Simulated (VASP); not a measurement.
## MnHg: single point with PBE

MnHg:

```
Hg Mn
1.0
     3.28800    0.00000    0.00000
     0.00000    3.28800    0.00000
     0.00000    0.00000    3.31300
Hg Mn
1 1
Direct
  0.00000 0.00000 0.00000
  0.50000 0.50000 0.50000
```

```
Program                : VASP 6.6.1
Task                   : single point
Functional             : PBE
Potentials or basis    : VASP PAW PBE potentials, release 64 (Hg, Mn_pv)
Cutoff                 : 520 eV
k mesh                 : 7 × 7 × 7
Occupations            : fermi-dirac, width 0.05 eV
Spin                   : collinear spin, ferromagnetic start
Starting moments       : [0.0, 4.0] μB
Dipole correction      : no
Further INCAR settings : ALGO = Fast; EDIFF = 1e-07; NBANDS = 24
```

| Quantity | Value |
| --- | --- |
| Pressure | 2.5 GPa |
| Net moment | 3.91 μB per cell |
| Site moments | Hg -0.06; Mn +3.82 μB |
| Valence electrons inside the program's atomic spheres | Hg 10.61; Mn 11.41 |

Stress tensor (GPa, compression positive):
```
2.57 0.00 0.00
0.00 2.57 0.00
0.00 0.00 2.35
```

Levels at points of the mesh, in eV from the Fermi level:
Spin up:
```tsv
k point	band 12	band 13	band 14	band 15	band 16	band 17
(0.00, 0.00, 0.00)	-2.04	-2.04	-2.04	4.81	5.03	5.03
```
Spin down:
| k point | band 9 | band 10 | band 11 | band 12 | band 13 | band 14 |
| --- | --- | --- | --- | --- | --- | --- |
| (0.00, 0.00, 0.00) | -7.07 | 0.33 | 0.35 | 1.48 | 1.48 | 1.49 |

Wall time 39 s on 1 thread of AMD EPYC 9R45 96-Core Processor (Zen 5), with other jobs on the host, peak memory 0.16 GiB.

Caveat: spin-orbit coupling is left out, which moves the levels of the heavy elements.
